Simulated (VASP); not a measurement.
Wanted: the native input for a VASP 6.6.1 run.

```yaml
Task: single point
Functional: PBE
Potentials_or_basis: VASP PAW PBE potentials, release 64 (Tl_d, Cl)
Cutoff: 500 eV
k_mesh: 7 × 7 × 7
Occupations: fermi-dirac, width 0.05 eV
Spin: no spin polarisation
Dipole_correction: no
Further_INCAR_settings: ALGO = Normal; EDIFF = 1e-06; NBANDS = 17
```

The structure of TlCl lies in POSCAR:

```
TlCl
1.0
    3.8971524711      0.0000000000      0.0000000000
    0.0000000000      3.8971524711      0.0000000000
    0.0000000000      0.0000000000      3.8971524711
Tl Cl
1 1
Direct
    0.0000000000      0.0000000000      0.0000000000
    0.5000000000      0.5000000000      0.5000000000
```

The input as run:

INCAR

```
SYSTEM = TlCl
PREC = Accurate
ENCUT = 500
EDIFF = 1E-6
ISMEAR = -1
SIGMA = 0.05
LREAL = .FALSE.
LASPH = .TRUE.
NELM = 120
ALGO = Normal
ISIF = 2
LWAVE = .FALSE.
LCHARG = .FALSE.
GGA = PE
NBANDS = 17
GGA_COMPAT = .FALSE.
```

KPOINTS

```
regular mesh
0
G
  7 7 7
  0 0 0
```

Potentials or basis: VASP PAW PBE potentials, release 64 (Tl_d, Cl).

Launch:

```bash
$ cat potpaw_PBE.64/Tl_d/POTCAR potpaw_PBE.64/Cl/POTCAR > POTCAR
$ mpirun -np 1 vasp_std > vasp.out
```

Results of the run:

```
Pressure               : 0.0 GPa
Band gap on the k mesh : 2.60 eV, direct
```

Caveat: spin-orbit coupling is left out, which moves the levels of the heavy elements.

It took 7 s on 1 thread of Intel(R) Xeon(R) 6975P-C (Granite Rapids), on a shared host, peak memory 0.16 GiB.
